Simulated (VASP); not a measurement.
Here is a VASP 6.6.1 calculation.

The input INCAR:

```
PREC     = Accurate       # precision mode
ENCUT    = 520            # plane-wave cutoff, eV
EDIFF    = 1E-6           # SCF threshold, eV
ISMEAR   = 0              # smearing method
SIGMA    = 0.1            # smearing width, eV
LREAL    = F              # projectors in reciprocal space
LASPH    = T              # aspherical terms in the spheres
NELM     = 60             # most SCF steps
ALGO     = Normal         # electronic algorithm
ISIF     = 2              # what is computed and relaxed
LWAVE    = F              # write WAVECAR
LCHARG   = F              # write CHGCAR
GGA      = PE             # functional
NBANDS   = 20             # bands
```

Contents of KPOINTS:

```
Automatic mesh
0
Gamma
  6 6 4
```

POSCAR

```
Li3Cl2
1.0
    3.5539523213      0.0001262451     -0.0021246089
   -1.7767943182      3.0761611049     -0.0091100746
   -0.0048342327     -0.0289391457      8.8276585333
Li Cl
3 2
Direct
    0.0004082486      0.0002332967      0.0000050072
    0.3296829682      0.6611846126      0.6610586838
    0.6700802890      0.3387166710      0.3389531531
    0.3351734870      0.6695707603      0.1712062565
    0.6646550072      0.3302946596      0.8287768993
```

Potentials or basis: VASP PAW PBE potentials, release 64 (Li_sv, Cl).

Launch:

```sh
$ cat potpaw_PBE.64/Li_sv/POTCAR potpaw_PBE.64/Cl/POTCAR > POTCAR
$ mpirun -np 1 vasp_std > vasp.out
```

Question: Estimate the band gap on the k mesh.

Answer: Zero (an odd number of electrons rules out a gap without spin polarisation).

Question: What does it give for the largest force?

Answer: 0.012 eV/Å.

Forces on the atoms (eV/Å):
```
Li  -0.001 -0.001  0.000
Li   0.001  0.001 -0.009
Li   0.000 -0.001  0.009
Cl   0.000  0.000 -0.011
Cl   0.000  0.001  0.012
```

Cost: the PBE single point behind this (5 atoms in its input) needed 2.4 min (wall time) on one MPI rank of Intel Xeon 8259CL. The host was shared with other jobs, which can slow a run.
